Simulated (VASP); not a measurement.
# LiH: single point with r2SCAN

Crystal: LiH.

```
Li H
1.0
     0.00000    2.00233    2.00233
     2.00233    0.00000    2.00233
     2.00233    2.00233    0.00000
Li H
1 1
Direct
  0.00000 0.00000 0.00000
  0.50000 0.50000 0.50000
```

```json
{
  "Program": "VASP 6.6.1",
  "Task": "single point",
  "Functional": "r2SCAN",
  "Potentials or basis": "VASP PAW PBE potentials, release 64 (Li_sv, H)",
  "Cutoff": "830 eV",
  "k mesh": "10 × 10 × 10",
  "Occupations": "gaussian, width 0.02 eV",
  "Spin": "no spin polarisation",
  "Dipole correction": "no",
  "Further INCAR settings": "ALGO = Normal; EDIFF = 1e-06; NBANDS = 9"
}
```

The pressure is 0.0 GPa and the band gap on the k mesh is 3.58 eV.

Levels at points of the mesh, in eV from the valence-band top:
| k point | band 1 | band 2 | band 3 | band 4 | band 5 | band 6 | band 7 |
| --- | --- | --- | --- | --- | --- | --- | --- |
| (0.00, 0.00, 0.00) | -45.71 | -5.46 | 17.65 | 19.40 | 19.40 | 19.40 | 23.86 |
| (0.50, 0.00, 0.00) | -45.67 | -2.65 | 5.67 | 14.96 | 18.16 | 18.16 | 19.84 |
| (0.50, 0.50, 0.00) | -45.66 | 0.00 | 3.58 | 11.75 | 11.75 | 15.06 | 19.19 |

It took 94 s on 1 thread of Intel Xeon 8481C, with other jobs on the host, peak memory 0.16 GiB.

Caveat: the PAW data sets were made with another functional, which shifts forces and pressure a little. r2SCAN opens gaps a little over a GGA but as a rule still falls short of measured ones.
